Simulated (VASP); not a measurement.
Crystal: Au.

```
CELL_PARAMETERS angstrom
0.00000 2.03500 2.03500
2.03500 0.00000 2.03500
2.03500 2.03500 0.00000
ATOMIC_POSITIONS crystal
Au 0.00000 0.00000 0.00000
```

```yaml
Program: VASP 6.6.1
Task: relaxation of cell and atoms
Functional: PBE
Potentials_or_basis: VASP PAW PBE potentials, release 64 (Au)
Cutoff: 500 eV
k_mesh: 24 × 24 × 24
Occupations: gaussian, width 0.3 eV
Spin: no spin polarisation
```

At the start: pressure 10.5 GPa; volume 16.85 Å³/atom.

Question: How do energy, volume and symmetry change on relaxing?

Answer: Over 18 steps the energy falls by 33.3 meV/atom and the volume is 17.95 Å³/atom (+6.5 %); space group Fm-3m (No. 225, to 0.1 Å) before and after.

The path:
| step | energy change (eV) | largest force (eV/Å) | pressure (GPa) | volume (Å³) |
| --- | --- | --- | --- | --- |
| 1 | 0.0000 | 0.0000 | 10.53 | 16.85 |
| 2 | 0.0265 | 0.0000 | -9.78 | 19.70 |
| 3 | -0.0333 | 0.0000 | -0.20 | 17.97 |
| 4 | -0.0333 | 0.0000 | -0.03 | 17.95 |
| 5 | -0.0333 | 0.0000 | 0.14 | 17.93 |
| 6 | -0.0333 | 0.0000 | 0.14 | 17.93 |
| 7 | -0.0333 | 0.0000 | 0.13 | 17.93 |
| 8 | -0.0333 | 0.0000 | 0.13 | 17.93 |
| 9 | -0.0333 | 0.0000 | 0.13 | 17.93 |
| 10 | -0.0333 | 0.0000 | 0.13 | 17.93 |
| 11 | -0.0333 | 0.0000 | 0.13 | 17.93 |
| 12 | -0.0333 | 0.0000 | 0.12 | 17.93 |
| 13 | -0.0333 | 0.0000 | 0.12 | 17.93 |
| 14 | -0.0333 | 0.0000 | 0.11 | 17.93 |
| 15 | -0.0333 | 0.0000 | 0.09 | 17.94 |
| 16 | -0.0333 | 0.0000 | 0.05 | 17.94 |
| 17 | -0.0333 | 0.0000 | -0.03 | 17.95 |
| 18 | -0.0333 | 0.0000 | 0.00 | 17.95 |

Final structure:
```xyz
1
Lattice="0.0000 2.0781 2.0781 2.0781 0.0000 2.0781 2.0781 2.0781 0.0000" Properties=species:S:1:pos:R:3 pbc="T T T"
Au    0.0000    0.0000    0.0000
```

Caveat: so wide a smearing shifts energies and pressures.

Time and hardware: the PBE cell relaxation behind this took 5.5 min of wall time on one MPI rank of Intel Xeon (Emerald Rapids). Launch command: `mpirun -np 1 vasp_std > vasp.out`. The host was shared, so the time is rough.
